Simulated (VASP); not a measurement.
# Mn2ZnAs2 in VASP: single point with PBE

Aim: the single point of Mn2ZnAs2 with PBE.

Everything below comes from runs of VASP 6.6.1. Logs are shortened: lines on timing, memory, paths and dates and some standing lists are left out, and cuts for length are marked.

### 1 The cell of the first run

The typed cell holds 5 atoms: a = 4.126 Å, b = 4.126 Å, c = 6.615 Å, α = 90.00°, β = 90.00°, γ = 120.00°.

### 2 Single point, PBE

Input file INCAR:

```
SYSTEM = Mn2ZnAs2
  PREC = Accurate
  ENCUT = 520
  EDIFF = 1E-6
  ISMEAR = -1
  SIGMA = 0.0768
  LREAL = .FALSE.
  LASPH = .TRUE.
  NELM = 80
  ALGO = Normal
  ISIF = 2
  LWAVE = .FALSE.
  LCHARG = .FALSE.
  GGA = PE
  NBANDS = 32
```

Input file KPOINTS:

```
regular mesh
0
G
  9 9 5
  0 0 0
```

Input file POSCAR:

```
Mn2ZnAs2
1.0
    4.1256740000      0.0000000000      0.0000000000
   -2.0628370000      3.5729400000      0.0000000000
    0.0000000000      0.0000000000      6.6147670000
Mn As Zn
2 2 1
Direct
    0.3333000000      0.6667000000      0.3694400000
    0.6667000000      0.3333000000      0.6305600000
    0.3333000000      0.6667000000      0.7679300000
    0.6667000000      0.3333000000      0.2320700000
    0.0000000000      0.0000000000      0.0000000000
```

Potentials or basis: VASP PAW PBE potentials, release 64 (Mn_pv, As, Zn).

Launch:

```console
> cat potpaw_PBE.64/Mn_pv/POTCAR potpaw_PBE.64/As/POTCAR potpaw_PBE.64/Zn/POTCAR > POTCAR
> mpirun -np 1 vasp_std > vasp.out
```

OUTCAR:

```text
SYSTEM = Mn2ZnAs2
   PREC = Accurate
   ENCUT = 520
   EDIFF = 1E-6
   ISMEAR = -1
   LREAL = .FALSE.
   LASPH = .TRUE.
   NELM = 80
   ISIF = 2
   GGA = PE

 ion  position               nearest neighbor table
   1  0.333  0.667  0.369-   4 2.55   4 2.55   4 2.55   3 2.64   2 2.94   2 2.94   2 2.94
   2  0.667  0.333  0.631-   3 2.55   3 2.55   3 2.55   4 2.64   1 2.94   1 2.94   1 2.94
   3  0.333  0.667  0.768-   2 2.55   2 2.55   2 2.55   1 2.64   5 2.83   5 2.83   5 2.83
   4  0.667  0.333  0.232-   1 2.55   1 2.55   1 2.55   2 2.64   5 2.83   5 2.83   5 2.83
   5  0.000  0.000  0.000-   3 2.83   4 2.83   4 2.83   3 2.83   4 2.83   3 2.83

  LATTYP: Found a hexagonal cell.
 ALAT       =     4.1256740000
 C/A-ratio  =     1.6033179064

  Lattice vectors:

 A1 = (   4.1256740000,   0.0000000000,   0.0000000000)
 A2 = (  -2.0628370000,   3.5729400000,   0.0000000000)
 A3 = (   0.0000000000,   0.0000000000,   6.6147670000)

Analysis of symmetry for initial positions (statically):
=====================================================================
 Subroutine PRICEL returns:
 Original cell was already a primitive cell.

 Routine SETGRP: Setting up the symmetry group for a
 hexagonal supercell.

 Subroutine GETGRP returns: Found  4 space group operations
 (whereof  4 operations were pure point group operations)
 out of a pool of 24 trial point group operations.

The static configuration has the point symmetry C_2h.

Analysis of symmetry for dynamics (positions and initial velocities):
=====================================================================
 Subroutine PRICEL returns:
 Original cell was already a primitive cell.

 Routine SETGRP: Setting up the symmetry group for a
 hexagonal supercell.

 Subroutine GETGRP returns: Found  4 space group operations
 (whereof  4 operations were pure point group operations)
 out of a pool of 24 trial point group operations.

The dynamic configuration has the point symmetry C_2h.

 Subroutine INISYM returns: Found  4 space group operations
 (whereof  4 operations are pure point group operations),
 and found     1 'primitive' translations

----------------------------------------------------------------------------------------

                                     Primitive cell
[... 94 lines left out ...]
   LASPH  =      T    aspherical Exc in radial PAW
   ENCUT  =  520.0 eV  38.22 Ry    6.18 a.u.   7.67  7.67 12.30*2*pi/ulx,y,z
   NELM   =     80;   NELMIN=  2; NELMDL= -5     # of ELM steps
   EDIFF  = 0.1E-05   stopping-criterion for ELM
   LREAL  =      F    real-space projection
   EDIFFG = 0.1E-04   stopping-criterion for IOM
   NSW    =      0    number of steps for IOM
   IBRION =     -1    ionic relax: 0-MD 1-quasi-New 2-CG
   NFREE  =      0    steps in history (QN), initial steepest desc. (CG)
   ISIF   =      2    stress and relaxation
   ISYM   =      2    0-nonsym 1-usesym 2-fastsym
   POTIM  = 0.5000    time-step for ionic-motion
   TEBEG  =    0.0;   TEEND  =   0.0 temperature during run
   PSTRESS=    0.0 pullay stress
   NELECT =      48.0000    total number of electrons
   NUPDOWN=      -1.0000    fix difference up-down
   EMIN   =  10.00;   EMAX   =-10.00  energy-range for DOS
   EFERMI =   0.00;   METHOD = LEGACY
   ISMEAR =    -1;   SIGMA  =   0.08  broadening in eV -4-tet -1-fermi 0-gaus
   EFERMI_NEDOS =   21; number of points for ismear=-14 and -15
   IALGO  =     38    algorithm
   IMIX   =      4    mixing-type and parameters
     AMIX     =   0.40;   BMIX     =  1.00
     AMIX_MAG =   1.60;   BMIX_MAG =  1.00
  volume/ion in A,a.u.               =      19.50       131.60
  Fermi-wavevector in a.u.,A,eV,Ry     =   1.292638  2.442731 22.734144  1.670912
  Thomas-Fermi vector in A             =   2.424333
   LORBIT       =      0    0 simple, 1 ext, 2 COOP (PROOUT), +10 PAW based schemes
   GGA     = PE    functional components
   LHFCALC =     F    Hartree Fock is set to
   AEXX    =    0.0000 exact exchange contribution
   IVDW    =     0    specifies the selected vdW correction
   LEPSILON=     F    determine dielectric tensor
   LRPA    =     F    only Hartree local field effects (RPA)
 non-spin polarized calculation
  energy-cutoff  :      520.00
  volume of cell :       97.51
 maximum number of plane-waves:      2653
   NGX = 15   NGY = 15   NGZ = 25

 number of electron      48.0000008 magnetization

 Free energy of the ion-electron system (eV)
  ---------------------------------------------------
  ext. energy  EPLUGINS =         0.00000000
  ---------------------------------------------------
  free energy    TOTEN  =       -25.96782465 eV

  energy without entropy =      -25.76947272  energy(sigma->0) =      -25.86864869

 E-fermi :   4.3378     XC(G=0): -10.4323

 val. band max:        4.3373293032   @ k =   0.2222  -0.2222   0.2000
 cond. band min:       4.3385971282   @ k =   0.0000   0.0000   0.2000
 fundamental gap:      0.0012678250
 Fermi energy:         4.3377824535

 k-point     1 :       0.0000    0.0000    0.0000
  band No.  band energies     occupation
      1     -43.4233      2.00000
      2     -43.4232      2.00000
      3     -43.3958      2.00000
      4     -43.3958      2.00000
      5     -43.3245      2.00000
      6     -43.2963      2.00000
[... 829 lines left out ...]
     31       9.4524      0.00000
     32       9.9074      0.00000

 [... further k-points ...]

------------------------ aborting loop because EDIFF is reached ----------------------------------------

  FORCE on cell =-STRESS in cart. coord.  units (eV):
  Direction    XX          YY          ZZ          XY          YZ          ZX
  --------------------------------------------------------------------------------------
  -------------------------------------------------------------------------------------
  Total       -9.3986819     -9.3969279    -11.1344111      0.0015259     -0.0009984      0.0017292
  in kB     -154.4337973   -154.4049769   -182.9543128      0.0250721     -0.0164053      0.0284130
  external PRESSURE =    -163.9310290 kB  Pullay stress =       0.0000000 kB

 VOLUME and BASIS-vectors are now :
 -----------------------------------------------------------------------------
  energy-cutoff  :      520.00
  volume of cell :       97.51
      direct lattice vectors                 reciprocal lattice vectors
     4.125674000  0.000000000  0.000000000     0.242384638  0.139940777  0.000000000
    -2.062837000  3.572940000  0.000000000     0.000000000  0.279881554  0.000000000
     0.000000000  0.000000000  6.614767000     0.000000000  0.000000000  0.151176905

 POSITION                                       TOTAL-FORCE (eV/Angst)
 -----------------------------------------------------------------------------------
     -0.00021      2.38208      2.44376         0.001636     -0.000945      0.854503
      2.06304      1.19086      4.17101        -0.001636      0.000945     -0.854503
     -0.00021      2.38208      5.07968         0.001417     -0.000818     -1.969863
      2.06304      1.19086      1.53509        -0.001417      0.000818      1.969863
      0.00000      0.00000      0.00000        -0.000000      0.000000      0.000000
 -----------------------------------------------------------------------------------
    total drift:                               -0.000000      0.000000      0.000000

  FREE ENERGIE OF THE ION-ELECTRON SYSTEM (eV)
  ---------------------------------------------------
  free  energy   TOTEN  =       -25.9678246521 eV

  energy  without entropy=      -25.7694727204  energy(sigma->0) =      -25.86864869
```

OSZICAR:

```text
N       E                     dE             d eps       ncg     rms          rms(c)
DAV:   1     0.423662489807E+03    0.42366E+03   -0.25784E+04  7768   0.172E+03
DAV:   2     0.154089108979E+01   -0.42212E+03   -0.40552E+03  7432   0.445E+02
DAV:   3    -0.287292628181E+02   -0.30270E+02   -0.28968E+02  8920   0.126E+02
DAV:   4    -0.294939630058E+02   -0.76470E+00   -0.76197E+00  8032   0.192E+01
DAV:   5    -0.295063626582E+02   -0.12400E-01   -0.12396E-01  8920   0.266E+00    0.171E+01
DAV:   6    -0.409741931341E+02   -0.11468E+02   -0.73284E+01  7984   0.688E+01    0.437E+01
DAV:   7    -0.257881367688E+02    0.15186E+02   -0.36699E+01  8584   0.666E+01    0.429E+00
DAV:   8    -0.260303156874E+02   -0.24218E+00   -0.33984E+00  7448   0.112E+01    0.220E+00
DAV:   9    -0.259676892315E+02    0.62626E-01   -0.19647E-01  9656   0.373E+00    0.651E-01
DAV:  10    -0.259680787829E+02   -0.38955E-03   -0.25005E-02  7464   0.106E+00    0.266E-01
DAV:  11    -0.259678418876E+02    0.23690E-03   -0.99741E-04  8744   0.284E-01    0.130E-01
DAV:  12    -0.259678269976E+02    0.14890E-04   -0.51321E-04  7944   0.132E-01    0.440E-02
DAV:  13    -0.259678252858E+02    0.17118E-05   -0.15763E-05  8408   0.320E-02    0.330E-02
DAV:  14    -0.259678242153E+02    0.10705E-05   -0.10872E-05  8600   0.273E-02    0.421E-03
DAV:  15    -0.259678246521E+02   -0.43685E-06   -0.12771E-06  5392   0.977E-03
   1 F= -.25967825E+02 E0= -.25868649E+02  d E =-.198352E+00
```

stdout:

```text
POSCAR found type information on POSCAR MnAsZn
 POSCAR found :  3 types and       5 ions
 scaLAPACK will be used
 LDA part: xc-table for (Slater+PW92), standard interpolation
 POSCAR, INCAR and KPOINTS ok, starting setup
 FFT: planning ... GRIDC
 FFT: planning ... GRID_SOFT
 FFT: planning ... GRID
 WAVECAR not read
 entering main loop
```

It took 3.5 min on 1 thread of Intel Xeon Platinum 8559C (Emerald Rapids), shared host; peak memory 0.47 GiB.

Results:

- Free energy: -25.9678 eV
- Pressure: -16.4 GPa
- Largest force: 1.970 eV/Å
- Band gap on the k mesh: zero (bands 24 and 25 overlap by 0.21 eV)

Forces on the atoms (eV/Å):
```
Mn   0.002 -0.001  0.855
Mn  -0.002  0.001 -0.855
As   0.001 -0.001 -1.970
As  -0.001  0.001  1.970
Zn   0.000  0.000  0.000
```

Caveat: the cell stands under tension; the run has no spin polarisation; forces of over 1 eV/Å act on the atoms, so gaps and moduli don't describe the material at rest. Spin polarisation is off, so any magnetic state and its effect on volume and gap are missing.
